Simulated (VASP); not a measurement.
# C2H2 in VASP: a series of runs

Runs on C2H2. Level: LDA. Tasks: single point.

Program: VASP 6.6.1. These are calculated values, not measurements. Logs are shortened: lines on timing, memory, paths and dates and some standing lists are left out, and cuts for length are marked.

### Step 1. The cell of the first run

The cell holds a molecule in a box, 4 atoms: a = 12.705 Å, b = 13.205 Å, c = 13.705 Å, α = 90.00°, β = 90.00°, γ = 90.00°.

### Step 2. Single point, LDA

Input file INCAR:

```
PREC = Accurate
ENCUT = 520
EDIFF = 1E-6
ISMEAR = 0
SIGMA = 0.005
LREAL = False
LASPH = True
NELM = 120
ALGO = Normal
ISIF = 2
LWAVE = False
LCHARG = True
LELF = True
LVHAR = True
NBANDS = 13
GGA_COMPAT = False
NELMDL = -8
```

Input file KPOINTS:

```
regular mesh
0
Gamma
  1 1 1
```

Input file POSCAR:

```
HC
1.0
   12.7048579379      0.0000000000      0.0000000000
    0.0000000000     13.2048579379      0.0000000000
    0.0000000000      0.0000000000     13.7048579379
C H
2 2
Direct
    0.4715188700      0.5224566100      0.4725301800
    0.5348723500      0.4877187200      0.5289157200
    0.4153004000      0.5532027000      0.4224472300
    0.5909782500      0.4569033000      0.5790675300
```

Potentials or basis: VASP PAW LDA potentials, release 64 (C, H).

Started as:

```console
$ cat potpaw_LDA.64/C/POTCAR potpaw_LDA.64/H/POTCAR > POTCAR
$ mpirun -np 1 vasp_gam > vasp.out
```

OUTCAR:

```text
PREC = Accurate
   ENCUT = 520
   EDIFF = 1E-6
   ISMEAR = 0
   LREAL = False
   LASPH = True
   NELM = 120
   ISIF = 2
   NELMDL = -8

 ion  position               nearest neighbor table
   1  0.472  0.522  0.473-   3 1.07   2 1.21
   2  0.535  0.488  0.529-   4 1.07   1 1.21
   3  0.415  0.553  0.422-   1 1.07
   4  0.591  0.457  0.579-   2 1.07

  LATTYP: Found a simple orthorhombic cell.
 ALAT       =    12.7048579379
 B/A-ratio  =     1.0393550249
 C/A-ratio  =     1.0787100497

  Lattice vectors:

 A1 = (  12.7048579379,   0.0000000000,   0.0000000000)
 A2 = (   0.0000000000,  13.2048579379,   0.0000000000)
 A3 = (   0.0000000000,   0.0000000000,  13.7048579379)

Analysis of symmetry for initial positions (statically):
=====================================================================
 Subroutine PRICEL returns:
 Original cell was already a primitive cell.

 Routine SETGRP: Setting up the symmetry group for a
 simple orthorhombic supercell.

 Subroutine GETGRP returns: Found  1 space group operations
 (whereof  1 operations were pure point group operations)
 out of a pool of  8 trial point group operations.

The static configuration has the point symmetry C_1 .

Analysis of symmetry for dynamics (positions and initial velocities):
=====================================================================
 Subroutine PRICEL returns:
 Original cell was already a primitive cell.

 Routine SETGRP: Setting up the symmetry group for a
 simple orthorhombic supercell.

 Subroutine GETGRP returns: Found  1 space group operations
 (whereof  1 operations were pure point group operations)
 out of a pool of  8 trial point group operations.

The dynamic configuration has the point symmetry C_1 .

 Subroutine INISYM returns: Found  1 space group operations
 (whereof  1 operations are pure point group operations),
 and found     1 'primitive' translations

----------------------------------------------------------------------------------------

                                     Primitive cell

  volume of cell :    2299.2071

  direct lattice vectors                    reciprocal lattice vectors
[... 64 lines left out ...]
   LASPH  =      T    aspherical Exc in radial PAW
   ENCUT  =  520.0 eV  38.22 Ry    6.18 a.u.  23.62 24.55 25.48*2*pi/ulx,y,z
   NELM   =    120;   NELMIN=  2; NELMDL= -8     # of ELM steps
   EDIFF  = 0.1E-05   stopping-criterion for ELM
   LREAL  =      F    real-space projection
   EDIFFG = 0.1E-04   stopping-criterion for IOM
   NSW    =      0    number of steps for IOM
   IBRION =     -1    ionic relax: 0-MD 1-quasi-New 2-CG
   NFREE  =      0    steps in history (QN), initial steepest desc. (CG)
   ISIF   =      2    stress and relaxation
   ISYM   =      2    0-nonsym 1-usesym 2-fastsym
   POTIM  = 0.5000    time-step for ionic-motion
   TEBEG  =    0.0;   TEEND  =   0.0 temperature during run
   PSTRESS=    0.0 pullay stress
   NELECT =      10.0000    total number of electrons
   NUPDOWN=      -1.0000    fix difference up-down
   EMIN   =  10.00;   EMAX   =-10.00  energy-range for DOS
   EFERMI =   0.00;   METHOD = LEGACY
   ISMEAR =     0;   SIGMA  =   0.01  broadening in eV -4-tet -1-fermi 0-gaus
   EFERMI_NEDOS =   21; number of points for ismear=-14 and -15
   IALGO  =     38    algorithm
   IMIX   =      4    mixing-type and parameters
     AMIX     =   0.40;   BMIX     =  1.00
     AMIX_MAG =   1.60;   BMIX_MAG =  1.00
  volume/ion in A,a.u.               =     574.80      3878.95
  Fermi-wavevector in a.u.,A,eV,Ry     =   0.267228  0.504988  0.971604  0.071411
  Thomas-Fermi vector in A             =   1.102288
   LORBIT       =      0    0 simple, 1 ext, 2 COOP (PROOUT), +10 PAW based schemes
   GGA     = CA    functional components
   LHFCALC =     F    Hartree Fock is set to
   AEXX    =    0.0000 exact exchange contribution
   IVDW    =     0    specifies the selected vdW correction
   LEPSILON=     F    determine dielectric tensor
   LRPA    =     F    only Hartree local field effects (RPA)
 non-spin polarized calculation
 Gauss-broadening in eV      SIGMA  =   0.01
  energy-cutoff  :      520.00
  volume of cell :     2299.21
 maximum number of plane-waves:     30981
 NGX is ok and might be reduce to    96

 number of electron      10.0000001 magnetization

 Free energy of the ion-electron system (eV)
  ---------------------------------------------------
  ext. energy  EPLUGINS =         0.00000000
  ---------------------------------------------------
  free energy    TOTEN  =       -24.10773098 eV

  energy without entropy =      -24.10773098  energy(sigma->0) =      -24.10773098

 E-fermi :  -7.2401     XC(G=0):  -0.3654

 val. band max:       -7.2785623361   @ k =   0.0000   0.0000   0.0000
 cond. band min:      -0.5470540749   @ k =   0.0000   0.0000   0.0000
 fundamental gap:      6.7315082612
 Fermi energy:        -7.2401104806

 k-point     1 :       0.0000    0.0000    0.0000
  band No.  band energies     occupation
      1     -18.4354      2.00000
      2     -13.8776      2.00000
      3     -12.1182      2.00000
      4      -7.2788      2.00000
      5      -7.2786      2.00000
      6      -0.5471      0.00000
      7      -0.5435      0.00000
      8      -0.2185      0.00000
      9       0.2574      0.00000
     10       0.5811      0.00000
     11       0.6792      0.00000
     12       0.7273      0.00000
     13       0.8142      0.00000

------------------------ aborting loop because EDIFF is reached ----------------------------------------

  FORCE on cell =-STRESS in cart. coord.  units (eV):
  Direction    XX          YY          ZZ          XY          YZ          ZX
  --------------------------------------------------------------------------------------
  -------------------------------------------------------------------------------------
  Total       -0.1775781     -0.0852355     -0.1656546      0.0766846      0.0734462     -0.1291821
  in kB       -0.1237433     -0.0593954     -0.1154346      0.0534368      0.0511802     -0.0900191
  external PRESSURE =      -0.0995244 kB  Pullay stress =       0.0000000 kB

 VOLUME and BASIS-vectors are now :
 -----------------------------------------------------------------------------
  energy-cutoff  :      520.00
  volume of cell :     2299.21
      direct lattice vectors                 reciprocal lattice vectors
    12.704857938  0.000000000  0.000000000     0.078710050  0.000000000  0.000000000
     0.000000000 13.204857938  0.000000000     0.000000000  0.075729705  0.000000000
     0.000000000  0.000000000 13.704857938     0.000000000  0.000000000  0.072966827

 POSITION                                       TOTAL-FORCE (eV/Angst)
 -----------------------------------------------------------------------------------
      5.99058      6.89897      6.47596         0.445106     -0.255628      0.424929
      6.79548      6.44026      7.24871        -0.447370      0.254075     -0.423297
      5.27633      7.30496      5.78958        -0.101266      0.059480     -0.097727
      7.50829      6.03334      7.93604         0.103530     -0.057927      0.096095
 -----------------------------------------------------------------------------------
    total drift:                               -0.000076     -0.000019      0.000069

  FREE ENERGIE OF THE ION-ELECTRON SYSTEM (eV)
  ---------------------------------------------------
  free  energy   TOTEN  =       -24.1077309770 eV

  energy  without entropy=      -24.1077309770  energy(sigma->0) =      -24.10773098
```

Wall time 73 s (1 thread of Intel Xeon 8481C, shared host); peak memory 1 GiB.

Results:

```
Free energy                     : -24.1077 eV
Largest force                   : 0.666 eV/Å
Gap between the frontier levels : 6.73 eV
```

Forces on the atoms (eV/Å):
```
C    0.445 -0.256  0.425
C   -0.447  0.254 -0.423
H   -0.101  0.059 -0.098
H    0.104 -0.058  0.096
```

### Step 3. Single point, LDA

Input file INCAR:

```
  ALGO = Normal
  EDIFF = 1E-6
  ENCUT = 520
  GGA_COMPAT = F
  ISIF = 2
  ISMEAR = 0
  LASPH = T
  LCHARG = F
  LREAL = F
  LWAVE = F
  NBANDS = 13
  NELM = 120
  NELMDL = -8
  PREC = Accurate
  SIGMA = 0.005
```

Input file KPOINTS:

```
k-points
0
Gamma
  1 1 1
```

Input file POSCAR:

```
HC
1.0
   12.7048579379      0.0000000000      0.0000000000
    0.0000000000     13.2048579379      0.0000000000
    0.0000000000      0.0000000000     13.7048579379
C H
2 2
Direct
    0.4716676977      0.5223686279      0.4726664508
    0.5347138404      0.4878000532      0.5287860842
    0.4153053147      0.5532064746      0.4224453410
    0.5909830172      0.4569061743      0.5790627840
```

Potentials or basis: VASP PAW LDA potentials, release 64 (C, H).

Started as:

```console
$ cat potpaw_LDA.64/C/POTCAR potpaw_LDA.64/H/POTCAR > POTCAR
$ mpirun -np 1 vasp_gam > vasp.out
```

OUTCAR:

```text
EDIFF = 1E-6
   ENCUT = 520
   ISIF = 2
   ISMEAR = 0
   LASPH = T
   LREAL = F
   NELM = 120
   NELMDL = -8
   PREC = Accurate

 ion  position               nearest neighbor table
   1  0.472  0.522  0.473-   3 1.07   2 1.20
   2  0.535  0.488  0.529-   4 1.07   1 1.20
   3  0.415  0.553  0.422-   1 1.07
   4  0.591  0.457  0.579-   2 1.07

  LATTYP: Found a simple orthorhombic cell.
 ALAT       =    12.7048579379
 B/A-ratio  =     1.0393550249
 C/A-ratio  =     1.0787100497

  Lattice vectors:

 A1 = (  12.7048579379,   0.0000000000,   0.0000000000)
 A2 = (   0.0000000000,  13.2048579379,   0.0000000000)
 A3 = (   0.0000000000,   0.0000000000,  13.7048579379)

Analysis of symmetry for initial positions (statically):
=====================================================================
 Subroutine PRICEL returns:
 Original cell was already a primitive cell.

 Routine SETGRP: Setting up the symmetry group for a
 simple orthorhombic supercell.

 Subroutine GETGRP returns: Found  1 space group operations
 (whereof  1 operations were pure point group operations)
 out of a pool of  8 trial point group operations.

The static configuration has the point symmetry C_1 .

Analysis of symmetry for dynamics (positions and initial velocities):
=====================================================================
 Subroutine PRICEL returns:
 Original cell was already a primitive cell.

 Routine SETGRP: Setting up the symmetry group for a
 simple orthorhombic supercell.

 Subroutine GETGRP returns: Found  1 space group operations
 (whereof  1 operations were pure point group operations)
 out of a pool of  8 trial point group operations.

The dynamic configuration has the point symmetry C_1 .

 Subroutine INISYM returns: Found  1 space group operations
[... 94 lines left out ...]
   IALGO  =     38    algorithm
   IMIX   =      4    mixing-type and parameters
     AMIX     =   0.40;   BMIX     =  1.00
     AMIX_MAG =   1.60;   BMIX_MAG =  1.00
  volume/ion in A,a.u.               =     574.80      3878.95
  Fermi-wavevector in a.u.,A,eV,Ry     =   0.267228  0.504988  0.971604  0.071411
  Thomas-Fermi vector in A             =   1.102288
   LORBIT       =      0    0 simple, 1 ext, 2 COOP (PROOUT), +10 PAW based schemes
   GGA     = CA    functional components
   LHFCALC =     F    Hartree Fock is set to
   AEXX    =    0.0000 exact exchange contribution
   IVDW    =     0    specifies the selected vdW correction
   LEPSILON=     F    determine dielectric tensor
   LRPA    =     F    only Hartree local field effects (RPA)
 non-spin polarized calculation
 Gauss-broadening in eV      SIGMA  =   0.01
  energy-cutoff  :      520.00
  volume of cell :     2299.21
 maximum number of plane-waves:     30981
 NGX is ok and might be reduce to    96

 number of electron      10.0000001 magnetization

 Free energy of the ion-electron system (eV)
  ---------------------------------------------------
  ext. energy  EPLUGINS =         0.00000000
  ---------------------------------------------------
  free energy    TOTEN  =       -24.10952242 eV

  energy without entropy =      -24.10952242  energy(sigma->0) =      -24.10952242

 E-fermi :  -7.2466     XC(G=0):  -0.3620

 val. band max:       -7.2958784685   @ k =   0.0000   0.0000   0.0000
 cond. band min:      -0.5060403710   @ k =   0.0000   0.0000   0.0000
 fundamental gap:      6.7898380975
 Fermi energy:        -7.2466465998

 k-point     1 :       0.0000    0.0000    0.0000
  band No.  band energies     occupation
      1     -18.4556      2.00000
      2     -13.8376      2.00000
      3     -12.1003      2.00000
      4      -7.2961      2.00000
      5      -7.2959      2.00000
      6      -0.5060      0.00000
      7      -0.5022      0.00000
      8      -0.2160      0.00000
      9       0.2561      0.00000
     10       0.5864      0.00000
     11       0.6805      0.00000
     12       0.7285      0.00000
     13       0.8176      0.00000

------------------------ aborting loop because EDIFF is reached ----------------------------------------

  FORCE on cell =-STRESS in cart. coord.  units (eV):
  Direction    XX          YY          ZZ          XY          YZ          ZX
  --------------------------------------------------------------------------------------
  -------------------------------------------------------------------------------------
  Total        0.0372493     -0.0157801      0.0318078     -0.0460797     -0.0442545      0.0773126
  in kB        0.0259568     -0.0109962      0.0221649     -0.0321102     -0.0308382      0.0538744
  external PRESSURE =       0.0123752 kB  Pullay stress =       0.0000000 kB

 VOLUME and BASIS-vectors are now :
 -----------------------------------------------------------------------------
  energy-cutoff  :      520.00
  volume of cell :     2299.21
      direct lattice vectors                 reciprocal lattice vectors
    12.704857938  0.000000000  0.000000000     0.078710050  0.000000000  0.000000000
     0.000000000 13.204857938  0.000000000     0.000000000  0.075729705  0.000000000
     0.000000000  0.000000000 13.704857938     0.000000000  0.000000000  0.072966827

 POSITION                                       TOTAL-FORCE (eV/Angst)
 -----------------------------------------------------------------------------------
      5.99247      6.89780      6.47783        -0.033112      0.017097     -0.034332
      6.79346      6.44133      7.24694         0.030675     -0.018177      0.035330
      5.27640      7.30501      5.78955        -0.025368      0.016043     -0.024545
      7.50836      6.03338      7.93597         0.027805     -0.014963      0.023546
 -----------------------------------------------------------------------------------
    total drift:                               -0.000040     -0.000017      0.000128

  FREE ENERGIE OF THE ION-ELECTRON SYSTEM (eV)
  ---------------------------------------------------
  free  energy   TOTEN  =       -24.1095224203 eV

  energy  without entropy=      -24.1095224203  energy(sigma->0) =      -24.10952242
```

OSZICAR:

```text
N       E                     dE             d eps       ncg     rms          rms(c)
DAV:   1     0.360856123746E+02    0.36086E+02   -0.23452E+03    42   0.352E+02
DAV:   2    -0.143688271154E+02   -0.50454E+02   -0.50309E+02    39   0.825E+01
DAV:   3    -0.273229590881E+02   -0.12954E+02   -0.12904E+02    36   0.398E+01
[... 19 lines left out ...]
DAV:  23    -0.241095066407E+02   -0.16558E-04   -0.43651E-07    36   0.302E-03    0.149E-03
DAV:  24    -0.241095169558E+02   -0.10315E-04   -0.72555E-07    26   0.365E-03    0.393E-04
DAV:  25    -0.241095203682E+02   -0.34123E-05   -0.79514E-08    26   0.136E-03    0.307E-04
DAV:  26    -0.241095216389E+02   -0.12707E-05   -0.31137E-08    26   0.723E-04    0.352E-04
DAV:  27    -0.241095224203E+02   -0.78144E-06   -0.16487E-09    31   0.307E-04
   1 F= -.24109522E+02 E0= -.24109522E+02  d E =-.308087E-44
```

Wall time 74 s (1 thread of Intel Xeon 8481C, shared host); peak memory 1 GiB.

What came out:

| Item | Value |
| --- | --- |
| Free energy | -24.1095 eV |
| Largest force | 0.051 eV/Å |
| Gap between the frontier levels | 6.79 eV |

Forces on the atoms (eV/Å):
```
C   -0.033  0.017 -0.034
C    0.031 -0.018  0.035
H   -0.025  0.016 -0.025
H    0.028 -0.015  0.024
```
